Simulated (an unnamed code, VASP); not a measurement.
**GaSb: VASP beside the unnamed code**

```
Ga Sb
1.0
     0.00000    3.05588    3.05588
     3.05588    0.00000    3.05588
     3.05588    3.05588    0.00000
Ga Sb
1 1
Direct
  0.00000 0.00000 0.00000
  0.25000 0.25000 0.25000
```

Alike in both runs: task single point; functional r2SCAN; k mesh 12 × 12 × 12; occupations gaussian, width 0.1 eV; no spin polarisation.

|  | VASP | unnamed code |
| --- | --- | --- |
| version | VASP 6.6.1 | unnamed code |
| potentials or method | VASP PAW PBE potentials, release 64 (Ga_d, Sb) | scalar-relativistic, plane waves, PAW |
| plane-wave cutoff (eV) | 550 | 500 |
| valence electrons in the cell | 18 | 28 |

```csv
,VASP,unnamed code,unnamed code less VASP
gap on the k mesh at the Fermi level (eV),0.47,0.49,+0.022
least direct gap on the mesh (eV),0.47,0.49,+0.022
pressure (GPa),0.6,0.6,-0.06
```

VASP's potentials were made for PBE, not for r2SCAN. VASP's potentials hold 18 valence electrons a cell and the unnamed code's 28, so a difference there can come from the potentials and not from the codes.

Neither program's run includes spin-orbit coupling.

Time and hardware:

- unnamed code: 5.7 s of wall time on 2 threads of an Intel Xeon Platinum 8488C (Sapphire Rapids), started by `dft run input.yaml --threads 2 --pin off --max-ram 5120MiB --backend cpu --events-out ev --progress --plain --runs-dir out`.

Each run was timed once on a shared host, so it is rough. A time includes anything else that the run computed. The unnamed code was a development build. These times show the scale of the cost.
